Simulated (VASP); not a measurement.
# Cu (Cmcm) in VASP: a series of runs

The runs below take Cu through single point, with PBE.

All numbers are computed with VASP 6.6.1; they aren't measurements. Logs are shortened: lines on timing, memory, paths and dates and some standing lists are left out, and cuts for length are marked.

### 1 The cell of the first run

Symmetry: Cmcm, No. 63, orthorhombic system. The conventional cell has a = 2.477 Å, b = 8.062 Å, c = 2.514 Å, α = 90.00°, β = 90.00°, γ = 90.00°. Within 3.3 Å of Cu (site symmetry m2m) lie 10 Cu at 2.48 to 2.57 Å.

### 2 Single point, PBE

Contents of INCAR:

```
SYSTEM = Cu
ALGO = Fast
EDIFF = 1E-6
ENCUT = 520
GGA = PE
ISIF = 2
ISMEAR = 0
LASPH = .TRUE.
LCHARG = .TRUE.
LELF = .TRUE.
LREAL = .FALSE.
LVHAR = .TRUE.
LWAVE = .FALSE.
NBANDS = 18
NELM = 60
PREC = Accurate
SIGMA = 0.1
```

Contents of KPOINTS:

```
k-points
0
G
  18 18 16
  0 0 0
```

Contents of POSCAR:

```
Cu
1.0
    1.2386412945     -4.0308860292      0.0000000000
    1.2386412945      4.0308860292      0.0000000000
    0.0000000000      0.0000000000      2.5142119659
Cu
2
Direct
    0.1340351705      0.8659648295      0.2500000000
    0.8659648295      0.1340351705      0.7500000000
```

Potentials or basis: VASP PAW PBE potentials, release 64 (Cu).

Command:

```sh
$ cat potpaw_PBE.64/Cu/POTCAR > POTCAR
$ mpirun -np 1 vasp_std > vasp.out
```

OUTCAR:

```text
SYSTEM = Cu
   EDIFF = 1E-6
   ENCUT = 520
   GGA = PE
   ISIF = 2
   ISMEAR = 0
   LASPH = .TRUE.
   LREAL = .FALSE.
   NELM = 60
   PREC = Accurate

 ion  position               nearest neighbor table
   1  0.134  0.866  0.250-   2 2.50   2 2.50   2 2.57   2 2.57   2 2.57   2 2.57
   2  0.866  0.134  0.750-   1 2.50   1 2.50   1 2.57   1 2.57   1 2.57   1 2.57

  LATTYP: Found a base centered orthorhombic cell.
 ALAT       =     2.4772825890
 B/A-ratio  =     3.2542803531
 C/A-ratio  =     1.0149072121

  Lattice vectors:

 A1 = (   1.2386412945,  -4.0308860292,   0.0000000000)
 A2 = (   1.2386412945,   4.0308860292,   0.0000000000)
 A3 = (   0.0000000000,   0.0000000000,   2.5142119659)

Analysis of symmetry for initial positions (statically):
=====================================================================
 Subroutine PRICEL returns:
 Original cell was already a primitive cell.

 Routine SETGRP: Setting up the symmetry group for a
 base centered orthorhombic supercell.

 Subroutine GETGRP returns: Found  8 space group operations
 (whereof  4 operations were pure point group operations)
 out of a pool of  8 trial point group operations.

The static configuration has the point symmetry C_2h.
 The point group associated with its full space group is D_2h.

Analysis of symmetry for dynamics (positions and initial velocities):
=====================================================================
 Subroutine PRICEL returns:
 Original cell was already a primitive cell.

 Routine SETGRP: Setting up the symmetry group for a
 base centered orthorhombic supercell.

 Subroutine GETGRP returns: Found  8 space group operations
 (whereof  4 operations were pure point group operations)
 out of a pool of  8 trial point group operations.

The dynamic configuration has the point symmetry C_2h.
 The point group associated with its full space group is D_2h.

 Subroutine INISYM returns: Found  8 space group operations
 (whereof  4 operations are pure point group operations),
 and found     1 'primitive' translations

----------------------------------------------------------------------------------------

                                     Primitive cell

  volume of cell :      25.1060

  direct lattice vectors                    reciprocal lattice vectors
     1.238641295 -4.030886029  0.000000000     0.403668118 -0.124042207  0.000000000
     1.238641295  4.030886029  0.000000000     0.403668118  0.124042207  0.000000000
     0.000000000  0.000000000  2.514211966     0.000000000  0.000000000  0.397738939

  length of vectors
     4.216903418  4.216903418  2.514211966     0.422296600  0.422296600  0.397738939

  position of ions in fractional coordinates (direct lattice)
     0.134035170  0.865964830  0.250000000
     0.865964830  0.134035170  0.750000000

  ion indices of the primitive-cell ions
   primitive index   ion index
                 1           1
                 2           2

----------------------------------------------------------------------------------------

 KPOINTS: k-points

Automatic generation of k-mesh.
 Grid dimensions read from file:
 generate k-points for:   18   18   16

 Generating k-lattice:

  Cartesian coordinates                     Fractional coordinates (reciprocal lattice)
     0.022426007 -0.006891234  0.000000000     0.055555556  0.000000000  0.000000000
     0.022426007  0.006891234  0.000000000     0.000000000  0.055555556  0.000000000
     0.000000000  0.000000000  0.024858684     0.000000000  0.000000000  0.062500000

  Length of vectors
     0.023460922  0.023460922  0.024858684

  Shift w.r.t. Gamma in fractional coordinates (k-lattice)
     0.000000000  0.000000000  0.000000000

 Subroutine IBZKPT returns following result:
 ===========================================

 Found    819 irreducible k-points:

 Following reciprocal coordinates:
            Coordinates               Weight
  0.000000  0.000000  0.000000      1.000000
  0.055556  0.000000  0.000000      4.000000
  0.111111  0.000000  0.000000      4.000000
  0.166667  0.000000  0.000000      4.000000
  0.222222  0.000000  0.000000      4.000000
  0.277778  0.000000  0.000000      4.000000
[... 16 lines left out ...]
 -0.277778  0.055556  0.000000      4.000000
 -0.222222  0.055556  0.000000      4.000000
 [... further k-points ...]
   k-points           NKPTS =    819   k-points in BZ     NKDIM =    819   number of bands    NBANDS=     18
   number of dos      NEDOS =    301   number of ions     NIONS =      2
   total plane-waves  NPLWV =  20480
   dimension x,y,z NGX =    32 NGY =   32 NGZ =   20
   dimension x,y,z NGXF=    64 NGYF=   64 NGZF=   40
   ions per type =               2
   NGX,Y,Z   is equivalent  to a cutoff of  12.62, 12.62, 13.22 a.u.
   NGXF,Y,Z  is equivalent  to a cutoff of  25.23, 25.23, 26.45 a.u.
 SYSTEM =  Cu
   PREC   = accura    normal or accurate (medium, high low for compatibility)
   ISTART =      0    job   : 0-new  1-cont  2-samecut
   ICHARG =      2    charge: 1-file 2-atom 10-const
   ISPIN  =      1    spin polarized calculation?
   LNONCOLLINEAR =      F non collinear calculations
   LSORBIT =      F    spin-orbit coupling
   LASPH  =      T    aspherical Exc in radial PAW
   ENCUT  =  520.0 eV  38.22 Ry    6.18 a.u.   7.84  7.84  4.67*2*pi/ulx,y,z
   NELM   =     60;   NELMIN=  2; NELMDL= -5     # of ELM steps
   EDIFF  = 0.1E-05   stopping-criterion for ELM
   LREAL  =      F    real-space projection
   EDIFFG = 0.1E-04   stopping-criterion for IOM
   NSW    =      0    number of steps for IOM
   IBRION =     -1    ionic relax: 0-MD 1-quasi-New 2-CG
   NFREE  =      0    steps in history (QN), initial steepest desc. (CG)
   ISIF   =      2    stress and relaxation
   ISYM   =      2    0-nonsym 1-usesym 2-fastsym
   POTIM  = 0.5000    time-step for ionic-motion
   TEBEG  =    0.0;   TEEND  =   0.0 temperature during run
   PSTRESS=    0.0 pullay stress
   NELECT =      22.0000    total number of electrons
   NUPDOWN=      -1.0000    fix difference up-down
   EMIN   =  10.00;   EMAX   =-10.00  energy-range for DOS
   EFERMI =   0.00;   METHOD = LEGACY
   ISMEAR =     0;   SIGMA  =   0.10  broadening in eV -4-tet -1-fermi 0-gaus
   EFERMI_NEDOS =   21; number of points for ismear=-14 and -15
   IALGO  =     68    algorithm
   IMIX   =      4    mixing-type and parameters
     AMIX     =   0.40;   BMIX     =  1.00
     AMIX_MAG =   1.60;   BMIX_MAG =  1.00
  volume/ion in A,a.u.               =      12.55        84.71
  Fermi-wavevector in a.u.,A,eV,Ry     =   1.566594  2.960433 33.391638  2.454216
  Thomas-Fermi vector in A             =   2.668899
   LORBIT       =      0    0 simple, 1 ext, 2 COOP (PROOUT), +10 PAW based schemes
   GGA     = PE    functional components
   LHFCALC =     F    Hartree Fock is set to
   AEXX    =    0.0000 exact exchange contribution
   IVDW    =     0    specifies the selected vdW correction
   LEPSILON=     F    determine dielectric tensor
   LRPA    =     F    only Hartree local field effects (RPA)
 non-spin polarized calculation
 RMM-DIIS sequential band-by-band and
 Gauss-broadening in eV      SIGMA  =   0.10
  energy-cutoff  :      520.00
  volume of cell :       25.11
 maximum number of plane-waves:       698
   NGX = 15   NGY = 15   NGZ =  9

 number of electron      22.0000003 magnetization

 Free energy of the ion-electron system (eV)
  ---------------------------------------------------
  ext. energy  EPLUGINS =         0.00000000
  ---------------------------------------------------
  free energy    TOTEN  =        -7.17737547 eV

  energy without entropy =       -7.17400551  energy(sigma->0) =       -7.17569049

 E-fermi :   6.8241     XC(G=0): -12.3391

 val. band max:        6.8216210274   @ k =   0.3889   0.3889   0.3750
 cond. band min:       6.8335687442   @ k =   0.3889   0.0556   0.2500
 fundamental gap:      0.0119477168
 Fermi energy:         6.8241439249

 k-point     1 :       0.0000    0.0000    0.0000
  band No.  band energies     occupation
      1      -2.0534      2.00000
      2       2.1465      2.00000
      3       2.8606      2.00000
      4       3.3139      2.00000
      5       3.9613      2.00000
      6       4.2154      2.00000
[... 10 lines left out ...]
     17      25.8924      0.00000
     18      27.8371      0.00000

 k-point     2 :       0.0556    0.0000    0.0000
  band No.  band energies     occupation
      1      -1.9672      2.00000
      2       2.1787      2.00000
      3       2.8920      2.00000
      4       3.3425      2.00000
      5       3.9708      2.00000
      6       4.2126      2.00000
[... 10 lines left out ...]
     17      26.2968      0.00000
     18      29.3353      0.00000

 k-point     3 :       0.1111    0.0000    0.0000
  band No.  band energies     occupation
      1      -1.7109      2.00000
      2       2.2680      2.00000
      3       2.9831      2.00000
      4       3.4261      2.00000
      5       3.9979      2.00000
      6       4.1959      2.00000
[... 10 lines left out ...]
     17      26.5441      0.00000
     18      29.9179      0.00000

 k-point     4 :       0.1667    0.0000    0.0000
  band No.  band energies     occupation
      1      -1.2925      2.00000
      2       2.3938      2.00000
      3       3.1197      2.00000
      4       3.5451      2.00000
      5       4.0123      2.00000
      6       4.0385      2.00000
[... 10 lines left out ...]
     17      26.7428      0.00000
     18      30.1817      0.00000

 k-point     5 :       0.2222    0.0000    0.0000
  band No.  band energies     occupation
      1      -0.7281      2.00000
      2       2.5275      2.00000
      3       3.2707      2.00000
      4       3.5282      2.00000
      5       3.9044      2.00000
      6       4.0853      2.00000
[... 10 lines left out ...]
     17      26.9784      0.00000
     18      30.3896      0.00000

 k-point     6 :       0.2778    0.0000    0.0000
  band No.  band energies     occupation
      1      -0.0481      2.00000
      2       2.6312      2.00000
      3       3.3256      2.00000
      4       3.4160      2.00000
      5       3.9928      2.00000
      6       4.1288      2.00000
[... 10 lines left out ...]
     17      27.2608      0.00000
     18      29.4062      0.00000

 k-point     7 :       0.3333    0.0000    0.0000
  band No.  band energies     occupation
      1       0.6890      2.00000
      2       2.6531      2.00000
      3       3.2210      2.00000
      4       3.5422      2.00000
      5       4.0073      2.00000
      6       4.1595      2.00000
[... 10 lines left out ...]
     17      27.0194      0.00000
     18      27.8136      0.00000

 k-point     8 :       0.3889    0.0000    0.0000
  band No.  band energies     occupation
      1       1.3733      2.00000
      2       2.5891      2.00000
      3       3.2284      2.00000
      4       3.7041      2.00000
      5       3.9946      2.00000
      6       4.1750      2.00000
[... 10 lines left out ...]
     17      26.2932      0.00000
     18      28.1253      0.00000
[... 229 lines left out ...]
     17      27.7979      0.00000
     18      28.6012      0.00000

 k-point    20 :      -0.4444    0.0556    0.0000
  band No.  band energies     occupation
      1       1.4904      2.00000
      2       2.5126      2.00000
      3       3.2889      2.00000
      4       3.7752      2.00000
      5       3.9640      2.00000
      6       4.2044      2.00000
[... 10 lines left out ...]
     17      26.5612      0.00000
     18      28.2445      0.00000

 k-point    21 :      -0.3889    0.0556    0.0000
  band No.  band energies     occupation
      1       0.8367      2.00000
      2       2.5736      2.00000
      3       3.2747      2.00000
      4       3.5585      2.00000
      5       3.9684      2.00000
      6       4.1954      2.00000
[... 10 lines left out ...]
     17      25.9239      0.00000
     18      27.8475      0.00000

 k-point    22 :      -0.3333    0.0556    0.0000
  band No.  band energies     occupation
      1       0.1028      2.00000
      2       2.5769      2.00000
      3       3.3422      2.00000
      4       3.3823      2.00000
      5       3.9630      2.00000
      6       4.1671      2.00000
[... 10 lines left out ...]
     17      27.2851      0.00000
     18      28.3137      0.00000

 k-point    23 :      -0.2778    0.0556    0.0000
  band No.  band energies     occupation
      1      -0.5911      2.00000
      2       2.4963      2.00000
      3       3.2193      2.00000
      4       3.5313      2.00000
      5       3.8715      2.00000
      6       4.1229      2.00000
[... 10 lines left out ...]
     17      27.0433      0.00000
     18      29.7960      0.00000

 k-point    24 :      -0.2222    0.0556    0.0000
  band No.  band energies     occupation
      1      -1.1779      2.00000
      2       2.3720      2.00000
      3       3.0732      2.00000
      4       3.5895      2.00000
      5       3.9130      2.00000
      6       4.0721      2.00000
[... 10 lines left out ...]
     17      26.7958      0.00000
     18      29.7703      0.00000

 [... further k-points ...]

------------------------ aborting loop because EDIFF is reached ----------------------------------------

  FORCE on cell =-STRESS in cart. coord.  units (eV):
  Direction    XX          YY          ZZ          XY          YZ          ZX
  --------------------------------------------------------------------------------------
  -------------------------------------------------------------------------------------
  Total        0.1993059      0.2245901      0.2275048      0.0000000      0.0000000      0.0000000
  in kB       12.7189977     14.3325413     14.5185452      0.0000000      0.0000000      0.0000000
  external PRESSURE =      13.8566947 kB  Pullay stress =       0.0000000 kB

 VOLUME and BASIS-vectors are now :
 -----------------------------------------------------------------------------
  energy-cutoff  :      520.00
  volume of cell :       25.11
      direct lattice vectors                 reciprocal lattice vectors
     1.238641295 -4.030886029  0.000000000     0.403668118 -0.124042207  0.000000000
     1.238641295  4.030886029  0.000000000     0.403668118  0.124042207  0.000000000
     0.000000000  0.000000000  2.514211966     0.000000000  0.000000000  0.397738939

 POSITION                                       TOTAL-FORCE (eV/Angst)
 -----------------------------------------------------------------------------------
      1.23864      2.95033      0.62855         0.000000      0.004682      0.000000
      1.23864     -2.95033      1.88566         0.000000     -0.004682     -0.000000
 -----------------------------------------------------------------------------------
    total drift:                               -0.000000     -0.000000      0.000000

  FREE ENERGIE OF THE ION-ELECTRON SYSTEM (eV)
  ---------------------------------------------------
  free  energy   TOTEN  =        -7.1773754665 eV

  energy  without entropy=       -7.1740055117  energy(sigma->0) =       -7.17569049
```

Run time: 12 min. Hardware: 1 thread of Intel Xeon 8259CL, shared host; peak memory 0.41 GiB.

What came out:

```
Free energy            : -7.1774 eV
Pressure               : 1.4 GPa
Largest force          : 0.005 eV/Å
Band gap on the k mesh : zero (bands 11 and 12 overlap by 5.56 eV)
```

Forces on the atoms (eV/Å):
```
Cu   0.000  0.005  0.000
Cu   0.000 -0.005  0.000
```

(Part 1 of 2 ends here.)
